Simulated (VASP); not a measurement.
A run of VASP 6.6.1:

Contents of INCAR:

```
PREC = Accurate
ENCUT = 1000
EDIFF = 1E-6
ISMEAR = -1
SIGMA = 0.05
LREAL = Auto
LASPH = True
NELM = 120
ALGO = Normal
ISIF = 2
LWAVE = False
LCHARG = True
GGA = PE
IVDW = 12
LELF = True
LVHAR = True
NBANDS = 66
GGA_COMPAT = False
```

Contents of KPOINTS:

```
regular mesh
0
Gamma
  1 1 1
```

File POSCAR:

```
H4CO
1.0
    7.1256230000      0.0000000000      0.0000000000
    0.0000000000      7.1256230000      0.0000000000
    0.0000000000      0.0000000000      7.1256230000
C O H
6 6 24
Direct
    0.8126069582      0.0751140832      0.3807477681
    0.3071586944     -0.0178090396      0.2404188231
    0.5544874293      0.6024407008      0.6924760716
    0.0782610330      0.5369201361      0.5046818382
   -0.0437906814      0.9674179026      0.8477437615
    0.1176944546      0.4350399050     -0.0071182207
    0.7499433764     -0.0882573159      0.2782434870
    0.4380642658      0.0669240124      0.1143162814
    0.5596739368      0.4796306033      0.5322155614
    0.1940602531      0.3975716439      0.4250758211
    0.1198921609      0.9660692057      0.7336854822
    0.2387012857      0.3128401823     -0.1109381048
    0.6913002185      0.1269919659      0.4597703865
    0.8561956816     -0.1350121067      0.2061067983
    0.9273675324      0.0402242172      0.4772596345
    0.8600932882      0.1861908251      0.2841334455
    0.1848074791      0.0743926444      0.2494855175
    0.5609222391      0.0103319851      0.1430190549
    0.2638212955     -0.1582645372      0.1910354812
    0.3655316253     -0.0312070473      0.3830360811
    0.4306222954      0.5620432865      0.7741557939
    0.6531722455      0.5278132698      0.4450400710
    0.6803678743      0.5836020887      0.7804732750
    0.5421622706      0.7504911181      0.6501806000
   -0.0598225325      0.5279869960      0.4347354973
    0.3254789866      0.4221129636      0.4624856290
    0.0563883234      0.5146197734      0.6561366561
    0.1326524266      0.6802999205      0.4847121702
   -0.1276342512      0.8418453865      0.8146604799
    0.1801671520      1.0887035397      0.7565554689
   -0.0068308299      0.9649213511      0.9982189479
   -0.1325586300      1.0934795290      0.8224255914
   -0.0279291569      0.4154881975     -0.0565732739
    0.3274839383      0.2526903633     -0.0236285737
    0.1263692512      0.4060928253      0.1447375040
    0.1564439101      0.5836607244     -0.0311393068
```

Potentials or basis: VASP PAW PBE potentials, release 64 (C_h, O_h, H_h).

Run with:

```sh
$ cat potpaw_PBE.64/C_h/POTCAR potpaw_PBE.64/O_h/POTCAR potpaw_PBE.64/H_h/POTCAR > POTCAR
$ mpirun -np 1 vasp_gam > vasp.out
```

Hardware: 1 thread of Intel(R) Xeon(R) Platinum 8259CL CPU @ 2.50GHz (Skylake/Cascade Lake), on a shared host.

Estimate the wall time of this run.

Run time: 2.5 min on 1 thread of Intel(R) Xeon(R) Platinum 8259CL CPU @ 2.50GHz (Skylake/Cascade Lake), with other jobs on the host, peak memory 0.88 GiB. Counts: scf iterations 18, k points 1.
